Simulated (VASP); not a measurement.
Wanted: the native input for a VASP 6.6.1 run.

| Property | Result |
| --- | --- |
| Task | single point |
| Functional | PBE |
| Potentials or basis | VASP PAW PBE potentials, release 64 (Mo_sv, P) |
| Cutoff | 400 eV |
| k mesh | 11 × 5 × 1 |
| Occupations | gaussian, width 0.1 eV |
| Spin | no spin polarisation |
| Dipole correction | yes |
| Further INCAR settings | ALGO = Normal; EDIFF = 1e-06; NBANDS = 100; ISYM = 0; NELMDL = -8 |

The structure of MoP lies in POSCAR:

```
MoP
1.0
    3.2062346803      0.0000000000      0.0000000000
   -1.6031173402      6.9289602446      0.0000000000
    0.0000000000      0.0000000000     25.3879082787
Mo P
9 9
Direct
    0.7901472449      0.5802944899      0.2954162240
    0.5802944899      0.1605889798      0.3455183733
    0.3704417348      0.7408834697      0.3956205225
    0.1605889798      0.3211779595      0.4457226717
    0.9507362247      0.9014724494      0.4958248209
    0.7408834697      0.4817669393      0.5459269701
    0.5310307146      0.0620614292      0.5960291193
    0.3211779595      0.6423559191      0.6461312685
    0.1113252045      0.2226504090      0.6962334178
    0.4218384524      0.8436769049      0.3037665822
    0.2119856974      0.4239713948      0.3538687315
    0.0021329423      0.0042658846      0.4039708807
    0.7922801873      0.5845603745      0.4540730299
    0.5824274322      0.1648548644      0.5041751791
    0.3725746771      0.7451493543      0.5542773283
    0.1627219221      0.3254438442      0.6043794775
    0.9528691670      0.9057383341      0.6544816267
    0.7430164120      0.4860328240      0.7045837760
```

These files were run (other wordings do the same):

INCAR

```
PREC = Accurate
ENCUT = 400
EDIFF = 1E-6
ISMEAR = 0
SIGMA = 0.1
LREAL = False
LASPH = True
NELM = 120
ALGO = Normal
ISIF = 2
LWAVE = False
LCHARG = False
LDIPOL = True
IDIPOL = 3
DIPOL = 0.5 0.5 0.500
GGA = PE
ISYM = 0
NBANDS = 100
GGA_COMPAT = False
NELMDL = -8
```

KPOINTS

```
Automatic mesh
0
Gamma
  11 5 1
```

Potentials or basis: VASP PAW PBE potentials, release 64 (Mo_sv, P).

Run with:

```sh
$ cat potpaw_PBE.64/Mo_sv/POTCAR potpaw_PBE.64/P/POTCAR > POTCAR
$ mpirun -np 1 vasp_std > vasp.out
```

It gave:

```
Largest force          : 2.114 eV/Å
Band gap on the k mesh : zero (an odd number of electrons rules out a gap without spin polarisation)
```

Caveat: an odd number of electrons without spin polarisation forces a metal; a magnetic or distorted state may lie lower.

Run time: 98 min on 1 thread of Oxide Virtual Turin-like Processor, on a shared host, peak memory 0.91 GiB.
